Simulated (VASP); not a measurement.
# TlBr (Pm-3m) in VASP: a series of runs, part 2 of 2

VASP 6.6.1. Earlier steps stand in the parts before.

## 4. Single point, PBE

Contents of INCAR:

```
  PREC = Accurate
  ENCUT = 500
  EDIFF = 1E-6
  ISMEAR = 0
  SIGMA = 0.028999999999999998
  LREAL = False
  LASPH = True
  NELM = 120
  ALGO = Normal
  ISIF = 2
  LWAVE = False
  LCHARG = True
  GGA = PE
  LELF = True
  LVHAR = True
  NBANDS = 17
  GGA_COMPAT = False
```

Contents of KPOINTS:

```
Automatic mesh
0
Gamma
  7 7 7
```

Contents of POSCAR:

```
TlBr
1.0
    3.9800000000      0.0000000000      0.0000000000
    0.0000000000      3.9800000000      0.0000000000
    0.0000000000      0.0000000000      3.9800000000
Tl Br
1 1
Direct
    0.0000000000      0.0000000000      0.0000000000
    0.5000000000      0.5000000000      0.5000000000
```

Potentials or basis: VASP PAW PBE potentials, release 64 (Tl_d, Br).

On the command line:

```bash
cat potpaw_PBE.64/Tl_d/POTCAR potpaw_PBE.64/Br/POTCAR > POTCAR
mpirun -np 1 vasp_std > vasp.out
```

OUTCAR:

```text
PREC = Accurate
   ENCUT = 500
   EDIFF = 1E-6
   ISMEAR = 0
   LREAL = False
   LASPH = True
   NELM = 120
   ISIF = 2
   GGA = PE

 ion  position               nearest neighbor table
   1  0.000  0.000  0.000-   2 3.45   2 3.45   2 3.45   2 3.45   2 3.45   2 3.45   2 3.45   2 3.45

   2  0.500  0.500  0.500-   1 3.45   1 3.45   1 3.45   1 3.45   1 3.45   1 3.45   1 3.45   1 3.45

  LATTYP: Found a simple cubic cell.
 ALAT       =     3.9800000000

  Lattice vectors:

[... 581 lines left out ...]
------------------------ aborting loop because EDIFF is reached ----------------------------------------

  FORCE on cell =-STRESS in cart. coord.  units (eV):
  Direction    XX          YY          ZZ          XY          YZ          ZX
  --------------------------------------------------------------------------------------
  -------------------------------------------------------------------------------------
  Total        0.4699215      0.4699215      0.4699215      0.0000000      0.0000000     -0.0000000
  in kB       11.9422655     11.9422655     11.9422655      0.0000000      0.0000000     -0.0000000
  external PRESSURE =      11.9422655 kB  Pullay stress =       0.0000000 kB

 VOLUME and BASIS-vectors are now :
 -----------------------------------------------------------------------------
  energy-cutoff  :      500.00
  volume of cell :       63.04
      direct lattice vectors                 reciprocal lattice vectors
     3.980000000  0.000000000  0.000000000     0.251256281  0.000000000  0.000000000
     0.000000000  3.980000000  0.000000000     0.000000000  0.251256281  0.000000000
     0.000000000  0.000000000  3.980000000     0.000000000  0.000000000  0.251256281

 POSITION                                       TOTAL-FORCE (eV/Angst)
 -----------------------------------------------------------------------------------
      0.00000      0.00000      0.00000         0.000000      0.000000      0.000000
      1.99000      1.99000      1.99000         0.000000      0.000000      0.000000
 -----------------------------------------------------------------------------------
    total drift:                                0.000000     -0.000000     -0.000000

  FREE ENERGIE OF THE ION-ELECTRON SYSTEM (eV)
  ---------------------------------------------------
  free  energy   TOTEN  =        -5.5327744612 eV

  energy  without entropy=       -5.5327744612  energy(sigma->0) =       -5.53277446
```

OSZICAR:

```text
N       E                     dE             d eps       ncg     rms          rms(c)
DAV:   1     0.966403369284E+02    0.96640E+02   -0.95198E+03   696   0.986E+02
DAV:   2    -0.205768489830E+01   -0.98698E+02   -0.95256E+02   833   0.221E+02
DAV:   3    -0.577857515634E+01   -0.37209E+01   -0.37113E+01   791   0.374E+01
DAV:   4    -0.579922019757E+01   -0.20645E-01   -0.20643E-01   874   0.333E+00
DAV:   5    -0.579942211781E+01   -0.20192E-03   -0.20192E-03   824   0.321E-01    0.279E+00
DAV:   6    -0.555715294304E+01    0.24227E+00   -0.37090E-01   710   0.301E+00    0.163E+00
DAV:   7    -0.553218552576E+01    0.24967E-01   -0.12152E-01   750   0.152E+00    0.861E-01
DAV:   8    -0.553294437009E+01   -0.75884E-03   -0.16849E-02   806   0.812E-01    0.165E-01
DAV:   9    -0.553264792663E+01    0.29644E-03   -0.12682E-03   775   0.191E-01    0.724E-02
DAV:  10    -0.553277560039E+01   -0.12767E-03   -0.29980E-04   749   0.854E-02    0.230E-02
DAV:  11    -0.553277405770E+01    0.15427E-05   -0.32929E-05   832   0.368E-02    0.610E-03
DAV:  12    -0.553277446125E+01   -0.40355E-06   -0.28882E-06   772   0.853E-03
   1 F= -.55327745E+01 E0= -.55327745E+01  d E =-.554681E-19
```

stdout:

```text
POSCAR found type information on POSCAR TlBr
 POSCAR found :  2 types and       2 ions
 scaLAPACK will be used
 LDA part: xc-table for (Slater+PW92), standard interpolation
 POSCAR, INCAR and KPOINTS ok, starting setup
 FFT: planning ... GRIDC
 FFT: planning ... GRID_SOFT
 FFT: planning ... GRID
 WAVECAR not read
 entering main loop
```

Run time: 17 s. Hardware: 1 thread of Intel Xeon Platinum 8259CL at 2.50GHz (Skylake/Cascade Lake), shared host; peak memory 0.17 GiB.

Results:

- Free energy: -5.5328 eV
- Pressure: 1.2 GPa
- Band gap on the k mesh: 2.30 eV

Caveat: spin-orbit coupling is left out, which moves the levels of the heavy elements; an odd mesh through Γ misses points on the zone boundary, where band edges can lie.

## 5. Single point, revPBE+D3(BJ)

This run uses another cell than the first one, of 39.66 Å³/atom.

Contents of INCAR:

```
SYSTEM = TlBr
  ALGO = Normal
  EDIFF = 1E-6
  ENCUT = 500
  GGA = RE
  GGA_COMPAT = .False.
  ISIF = 2
  ISMEAR = -1
  IVDW = 12
  LASPH = .True.
  LCHARG = .True.
  LELF = .True.
  LREAL = .False.
  LVHAR = .True.
  LWAVE = .False.
  NBANDS = 17
  NELM = 120
  PREC = Accurate
  SIGMA = 0.05
```

Contents of KPOINTS:

```
k-points
0
Gamma
  7 7 7
  0 0 0
```

Contents of POSCAR:

```
TlBr
1.0
    4.2965393689      0.0000000000      0.0000000000
    0.0000000000      4.2965393689      0.0000000000
    0.0000000000      0.0000000000      4.2965393689
Tl Br
1 1
Direct
    0.0000000000      0.0000000000      0.0000000000
    0.5000000000      0.5000000000      0.5000000000
```

On the command line:

```bash
cat potpaw_PBE.64/Tl_d/POTCAR potpaw_PBE.64/Br/POTCAR > POTCAR
mpirun -np 1 vasp_std > vasp.out
```

Wall time 14 s (1 thread of Intel Xeon Platinum 8259CL at 2.50GHz (Skylake/Cascade Lake), shared host); peak memory 0.19 GiB.

It converged, with:

| Quantity | Value |
| --- | --- |
| Free energy | -6.1733 eV |
| Pressure | 0.0 GPa |
| Band gap on the k mesh | 2.63 eV (least direct gap 2.67 eV) |
| Dispersion energy per atom | -0.571 eV |

Levels at points of the mesh, in eV from the valence-band top:
```
           k point  band 7  band 8  band 9  band 10  band 11  band 12  band 13  band 14
(0.00, 0.00, 0.00)   -4.19   -0.46   -0.46    -0.46     6.49     6.49     6.49     7.63
```

Caveat: the PAW data sets were made with another functional, which shifts forces and pressure a little; spin-orbit coupling is left out, which moves the levels of the heavy elements; an odd mesh through Γ misses points on the zone boundary, where band edges can lie.

## 6. The runs side by side

```tsv
level	cell	k mesh	smearing	gap on the mesh (eV)	pressure (GPa)
PBE	a = 3.980 Å, 2 atoms	3 × 3 × 3	fermi-dirac 0.02 eV	3.64	1.1
PBEsol+D4	a = 3.978 Å, 2 atoms	7 × 7 × 7	fermi-dirac 0.05 eV	2.19	0.0
PBE	a = 3.980 Å, 2 atoms	7 × 7 × 7	gaussian 0.029 eV	2.30	1.2
revPBE+D3(BJ)	a = 4.297 Å, 2 atoms	7 × 7 × 7	fermi-dirac 0.05 eV	2.63	0.0
```

Alike in all rows: task single point; potentials or basis VASP PAW PBE potentials, release 64 (Tl_d, Br); no spin polarisation; cutoff (eV) 500.

Caveats: some runs use coarse meshes; spin-orbit coupling is left out, which moves the levels of the heavy elements; an odd mesh through Γ misses points on the zone boundary, where band edges can lie; the PAW data sets were made with another functional, which shifts forces and pressure a little (at least some runs).

Total energies depend on the potentials used, so only differences within one code and one set of settings carry meaning.
